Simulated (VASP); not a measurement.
# Sn3GeO8 (Immm) in VASP: further runs, part 2 of 2

VASP 6.6.1. The steps go on from the part before.

## (5) Single point, PBEsol

INCAR reads:

```
SYSTEM = Sn3GeO8
PREC = Accurate ; ENCUT = 600
EDIFF = 1E-6 ; ISMEAR = 0
SIGMA = 0.1 ; LREAL = .FALSE.
LASPH = .TRUE. ; NELM = 120
ALGO = Normal ; ISIF = 2
LWAVE = .FALSE. ; LCHARG = .FALSE.
GGA = PS ; NBANDS = 64
GGA_COMPAT = .FALSE.
```

KPOINTS reads:

```
Automatic mesh
0
G
  4 4 4
  0 0 0
```

POSCAR reads:

```
Sn3GeO8
1.0
   -0.0060471611      4.6876782837     -3.1320450670
    0.0060471611     -4.6876782837     -3.1320450670
   -4.6876782837      0.0060471611      3.1320450670
Ge Sn O
1 3 8
Direct
    0.5000000000      0.5000000000      0.0000000000
    0.0000000000      0.0000000000      0.0000000000
    0.2494231353      0.7494231353      0.5000000000
    0.7505768647      0.2505768647      0.5000000000
    0.5000000000      0.2027285970      0.7027285970
    0.0000000000      0.6968008962      0.6968008962
    0.5456390615      0.7329315979      0.8127074637
    0.0797758658      0.2670684021      0.8127074637
    0.5000000000      0.7972714030      0.2972714030
    0.0000000000      0.3031991038      0.3031991038
    0.9202241342      0.7329315979      0.1872925363
    0.4543609385      0.2670684021      0.1872925363
```

Potentials or basis: VASP PAW PBE potentials, release 64 (Ge_d, Sn_d, O).

On the command line:

```sh
$ cat potpaw_PBE.64/Ge_d/POTCAR potpaw_PBE.64/Sn_d/POTCAR potpaw_PBE.64/O/POTCAR > POTCAR
$ mpirun -np 1 vasp_std > vasp.out
```

OUTCAR:

```text
SYSTEM = Sn3GeO8
   PREC = Accurate
   ENCUT = 600
   EDIFF = 1E-6
   ISMEAR = 0
   LREAL = .FALSE.
   LASPH = .TRUE.
   NELM = 120
   ISIF = 2
   GGA = PS

 ion  position               nearest neighbor table
   1  0.500  0.500  0.000-   7 1.92  12 1.92  11 1.92   8 1.92   5 1.97   9 1.97   2 3.13   2 3.13

   2  0.000  0.000  0.000-   6 2.01  10 2.01   8 2.08  11 2.08   7 2.08  12 2.08   1 3.13   1 3.13
                             4 3.66   3 3.66   4 3.66   3 3.66   4 3.67   4 3.67   3 3.67   3 3.67
   3  0.249  0.749  0.500-   6 2.03  10 2.03   9 2.07   5 2.07   7 2.08  11 2.08   4 3.12   4 3.14
                             2 3.66   2 3.66   2 3.67   2 3.67
   4  0.751  0.251  0.500-   6 2.03  10 2.03   9 2.07   5 2.07  12 2.08   8 2.08   3 3.12   3 3.14
                             2 3.66   2 3.66   2 3.67   2 3.67
   5  0.500  0.203  0.703-   1 1.97   3 2.07   4 2.07
   6  0.000  0.697  0.697-   2 2.01   3 2.03   4 2.03
   7  0.546  0.733  0.813-   1 1.92   3 2.08   2 2.08
   8  0.080  0.267  0.813-   1 1.92   4 2.08   2 2.08
   9  0.500  0.797  0.297-   1 1.97   3 2.07   4 2.07
  10  0.000  0.303  0.303-   2 2.01   3 2.03   4 2.03
  11  0.920  0.733  0.187-   1 1.92   3 2.08   2 2.08
  12  0.454  0.267  0.187-   1 1.92   4 2.08   2 2.08

  LATTYP: Found a body centered orthorhombic cell.
 ALAT       =     6.2640901340
 B/A-ratio  =     1.0569493871
 C/A-ratio  =     1.0596798641

  Lattice vectors:

 A1 = (   0.0060471611,  -4.6876782837,  -3.1320450670)
 A2 = (   4.6876782837,  -0.0060471611,   3.1320450670)
 A3 = (  -4.6876782837,   0.0060471611,   3.1320450670)

Analysis of symmetry for initial positions (statically):
=====================================================================
 Subroutine PRICEL returns:
 Original cell was already a primitive cell.

 Routine SETGRP: Setting up the symmetry group for a
 body centered orthorhombic supercell.

 Subroutine GETGRP returns: Found  8 space group operations
 (whereof  8 operations were pure point group operations)
 out of a pool of  8 trial point group operations.

The static configuration has the point symmetry D_2h.

Analysis of symmetry for dynamics (positions and initial velocities):
=====================================================================
 Subroutine PRICEL returns:
 Original cell was already a primitive cell.

 Routine SETGRP: Setting up the symmetry group for a
 body centered orthorhombic supercell.

 Subroutine GETGRP returns: Found  8 space group operations
 (whereof  8 operations were pure point group operations)
 out of a pool of  8 trial point group operations.

The dynamic configuration has the point symmetry D_2h.

 Subroutine INISYM returns: Found  8 space group operations
 (whereof  8 operations are pure point group operations),
 and found     1 'primitive' translations

----------------------------------------------------------------------------------------

                                     Primitive cell

  volume of cell :     137.6489

  direct lattice vectors                    reciprocal lattice vectors
    -0.006047161  4.687678284 -3.132045067    -0.106525191  0.106525191 -0.159640104
     0.006047161 -4.687678284 -3.132045067    -0.106800384 -0.106800384 -0.159640104
    -4.687678284  0.006047161  3.132045067    -0.213325575 -0.000275193  0.000000000

  length of vectors
     5.637736298  5.637736298  5.637736298     0.219499876  0.219767165  0.213325752
[... 81 lines left out ...]
   ions per type =               1   3   8
   NGX,Y,Z   is equivalent  to a cutoff of  14.15, 14.15, 14.15 a.u.
   NGXF,Y,Z  is equivalent  to a cutoff of  28.31, 28.31, 28.31 a.u.
 SYSTEM =  Sn3GeO8
   PREC   = accura    normal or accurate (medium, high low for compatibility)
   ISTART =      0    job   : 0-new  1-cont  2-samecut
   ICHARG =      2    charge: 1-file 2-atom 10-const
   ISPIN  =      1    spin polarized calculation?
   LNONCOLLINEAR =      F non collinear calculations
   LSORBIT =      F    spin-orbit coupling
   LASPH  =      T    aspherical Exc in radial PAW
   ENCUT  =  600.0 eV  44.10 Ry    6.64 a.u.  11.26 11.26 11.26*2*pi/ulx,y,z
   NELM   =    120;   NELMIN=  2; NELMDL= -5     # of ELM steps
   EDIFF  = 0.1E-05   stopping-criterion for ELM
   LREAL  =      F    real-space projection
   EDIFFG = 0.1E-04   stopping-criterion for IOM
   NSW    =      0    number of steps for IOM
   IBRION =     -1    ionic relax: 0-MD 1-quasi-New 2-CG
   NFREE  =      0    steps in history (QN), initial steepest desc. (CG)
   ISIF   =      2    stress and relaxation
   ISYM   =      2    0-nonsym 1-usesym 2-fastsym
   POTIM  = 0.5000    time-step for ionic-motion
   TEBEG  =    0.0;   TEEND  =   0.0 temperature during run
   PSTRESS=    0.0 pullay stress
   NELECT =     104.0000    total number of electrons
   NUPDOWN=      -1.0000    fix difference up-down
   EMIN   =  10.00;   EMAX   =-10.00  energy-range for DOS
   EFERMI =   0.00;   METHOD = LEGACY
   ISMEAR =     0;   SIGMA  =   0.10  broadening in eV -4-tet -1-fermi 0-gaus
   EFERMI_NEDOS =   21; number of points for ismear=-14 and -15
   IALGO  =     38    algorithm
   IMIX   =      4    mixing-type and parameters
     AMIX     =   0.40;   BMIX     =  1.00
     AMIX_MAG =   1.60;   BMIX_MAG =  1.00
  volume/ion in A,a.u.               =      11.47        77.41
  Fermi-wavevector in a.u.,A,eV,Ry     =   1.491060  2.817694 30.249269  2.223259
  Thomas-Fermi vector in A             =   2.603763
   LORBIT       =      0    0 simple, 1 ext, 2 COOP (PROOUT), +10 PAW based schemes
   GGA     = PS    functional components
   LHFCALC =     F    Hartree Fock is set to
   AEXX    =    0.0000 exact exchange contribution
   IVDW    =     0    specifies the selected vdW correction
   LEPSILON=     F    determine dielectric tensor
   LRPA    =     F    only Hartree local field effects (RPA)
 non-spin polarized calculation
 Gauss-broadening in eV      SIGMA  =   0.10
  energy-cutoff  :      600.00
  volume of cell :      137.65
 maximum number of plane-waves:      4618
 NGX is ok and might be reduce to    48
   NGX = 23   NGY = 23   NGZ = 23

 number of electron     103.9999998 magnetization

 Free energy of the ion-electron system (eV)
  ---------------------------------------------------
  ext. energy  EPLUGINS =         0.00000000
  ---------------------------------------------------
  free energy    TOTEN  =       -79.72151641 eV

  energy without entropy =      -79.72151641  energy(sigma->0) =      -79.72151641

 E-fermi :   6.2574     XC(G=0): -11.6407

 val. band max:        5.7752582937   @ k =   0.0000   0.0000   0.0000
 cond. band min:       6.6991866133   @ k =   0.0000   0.0000   0.0000
 fundamental gap:      0.9239283196
 Fermi energy:         6.2574180144

 k-point     1 :       0.0000    0.0000    0.0000
  band No.  band energies     occupation
      1     -18.1621      2.00000
      2     -18.1601      2.00000
      3     -17.9740      2.00000
      4     -17.9711      2.00000
      5     -17.9653      2.00000
      6     -15.2864      2.00000
[... 1195 lines left out ...]
     63      16.3656      0.00000
     64      16.6727      0.00000

------------------------ aborting loop because EDIFF is reached ----------------------------------------

  FORCE on cell =-STRESS in cart. coord.  units (eV):
  Direction    XX          YY          ZZ          XY          YZ          ZX
  --------------------------------------------------------------------------------------
  -------------------------------------------------------------------------------------
  Total        0.4326123      0.4326123      0.5472821      0.0187246     -0.0000000     -0.0000000
  in kB        5.0354301      5.0354301      6.3701395      0.2179466     -0.0000000     -0.0000000
  external PRESSURE =       5.4803332 kB  Pullay stress =       0.0000000 kB

 VOLUME and BASIS-vectors are now :
 -----------------------------------------------------------------------------
  energy-cutoff  :      600.00
  volume of cell :      137.65
      direct lattice vectors                 reciprocal lattice vectors
    -0.006047161  4.687678284 -3.132045067    -0.106525191  0.106525191 -0.159640104
     0.006047161 -4.687678284 -3.132045067    -0.106800384 -0.106800384 -0.159640104
    -4.687678284  0.006047161  3.132045067    -0.213325575 -0.000275193  0.000000000

 POSITION                                       TOTAL-FORCE (eV/Angst)
 -----------------------------------------------------------------------------------
      0.00000      0.00000     -3.13205        -0.000000      0.000000     -0.000000
      0.00000      0.00000      0.00000        -0.000000      0.000000     -0.000000
     -2.34082     -2.34082     -1.56241        -0.000000      0.000000     -0.033968
     -2.34686      2.34686     -1.56964        -0.000000     -0.000000      0.033968
     -3.29596      1.39776      0.00000        -0.008824     -0.008824     -0.000000
     -3.26216     -3.26216      0.00000        -0.019729     -0.019729     -0.000000
     -3.80858     -0.87305     -1.45910        -0.010988      0.010988      0.030857
     -3.80858     -0.87305      1.45910        -0.010988      0.010988     -0.030857
     -1.39172     -1.39172     -3.13205         0.008824      0.008824     -0.000000
     -1.41947     -1.41947      0.00000         0.019729      0.019729      0.000000
     -0.87910      0.87910     -4.59115         0.010988     -0.010988      0.030857
     -0.87910      0.87910     -1.67294         0.010988     -0.010988     -0.030857
 -----------------------------------------------------------------------------------
    total drift:                                0.000000      0.000000      0.000000

  FREE ENERGIE OF THE ION-ELECTRON SYSTEM (eV)
  ---------------------------------------------------
  free  energy   TOTEN  =       -79.7215164064 eV

  energy  without entropy=      -79.7215164064  energy(sigma->0) =      -79.72151641
```

Wall time 6.5 min (1 thread of Intel Xeon 8481C, shared host); peak memory 0.41 GiB.

Results:

```yaml
Free_energy: -79.7215 eV
Pressure: 0.5 GPa
Largest_force: 0.035 eV/Å
Band_gap_on_the_k_mesh: 0.92 eV
```

Forces on the atoms (eV/Å):
```
Ge   0.000  0.000  0.000
Sn   0.000  0.000  0.000
Sn   0.000  0.000 -0.034
Sn   0.000  0.000  0.034
O   -0.009 -0.009  0.000
O   -0.020 -0.020  0.000
O   -0.011  0.011  0.031
O   -0.011  0.011 -0.031
O    0.009  0.009  0.000
O    0.020  0.020  0.000
O    0.011 -0.011  0.031
O    0.011 -0.011 -0.031
```

Caveat: the PAW data sets were made with another functional, which shifts forces and pressure a little; spin-orbit coupling is left out, which moves the levels of the heavy elements.

## (6) Summary

```tsv
cell	k mesh	cutoff (eV)	smearing	gap on the mesh (eV)	pressure (GPa)	largest force (eV/Å)
a = 5.640 Å, angles 108.1, 107.9, 112.5°, 12 atoms, atomic positions A	6 × 6 × 6	520	gaussian 0.02 eV	0.92	0.6	0.04
a = 5.640 Å, angles 108.1, 107.9, 112.5°, 12 atoms, atomic positions A	4 × 4 × 4	600	gaussian 0.02 eV	0.92	0.4	0.04
a = 5.640 Å, angles 108.1, 107.9, 112.5°, 12 atoms, atomic positions A	6 × 6 × 6	600	gaussian 0.02 eV	0.92	0.4	0.04
a = 5.638 Å, angles 108.1, 107.9, 112.5°, 12 atoms, atomic positions B	4 × 4 × 4	600	gaussian 0.1 eV	0.92	0.5	0.03
```

Alike in all rows: task single point; level PBEsol; potentials or basis VASP PAW PBE potentials, release 64 (Ge_d, Sn_d, O); no spin polarisation.

Caveats: the PAW data sets were made with another functional, which shifts forces and pressure a little; spin-orbit coupling is left out, which moves the levels of the heavy elements.

Total energies depend on the potentials used, so only differences within one code and one set of settings carry meaning.
